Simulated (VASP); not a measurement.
Write the native input for VASP 6.6.1 that does the following.

```yaml
Task: single point
Functional: PBEsol
Dispersion: D4
Potentials_or_basis: VASP PAW PBE potentials, release 64 (S, W_sv, Se)
Cutoff: 400 eV
k_mesh: 12 × 12 × 1
Occupations: gaussian, width 0.04 eV
Spin: no spin polarisation
Dipole_correction: yes
Further_INCAR_settings: ALGO = Normal; EDIFF = 1e-06; NBANDS = 20; NELMDL = -8
```

The structure of WSeS lies in POSCAR:

```
WSeS
1.0
    3.2196942718      0.0000000000      0.0000000000
   -1.6098471359      2.7883370318      0.0000000000
    0.0000000000      0.0000000000     24.7600000000
S W Se
1 1 1
Direct
    0.0000000000      0.0000000000      0.5630404762
    0.3333333333      0.6666666667      0.6245890798
    0.0000000000      0.0000000000      0.6932269752
```

The input as run:

INCAR

```
  PREC = Accurate
  ENCUT = 400
  EDIFF = 1E-6
  ISMEAR = 0
  SIGMA = 0.04
  LREAL = False
  LASPH = True
  NELM = 120
  ALGO = Normal
  ISIF = 2
  LWAVE = False
  LCHARG = False
  LDIPOL = True
  IDIPOL = 3
  DIPOL = 0.5 0.5 0.627
  GGA = PS
  IVDW = 13
  NBANDS = 20
  GGA_COMPAT = False
  NELMDL = -8
```

KPOINTS

```
regular mesh
0
Gamma
  12 12 1
```

Potentials or basis: VASP PAW PBE potentials, release 64 (S, W_sv, Se).

Launch:

```sh
$ cat potpaw_PBE.64/S/POTCAR potpaw_PBE.64/W_sv/POTCAR potpaw_PBE.64/Se/POTCAR > POTCAR
$ mpirun -np 1 vasp_std > vasp.out
```

Results of the run:

- Largest force: 0.066 eV/Å
- Band gap on the k mesh: 1.77 eV
- Dispersion energy per atom: -0.182 eV

Caveat: the PAW data sets were made with another functional, which shifts forces and pressure a little; spin-orbit coupling is left out, which moves the levels of the heavy elements.

Run time: 2.3 min on 1 thread of AMD EPYC (Zen 3), with other jobs on the host, peak memory 0.29 GiB.
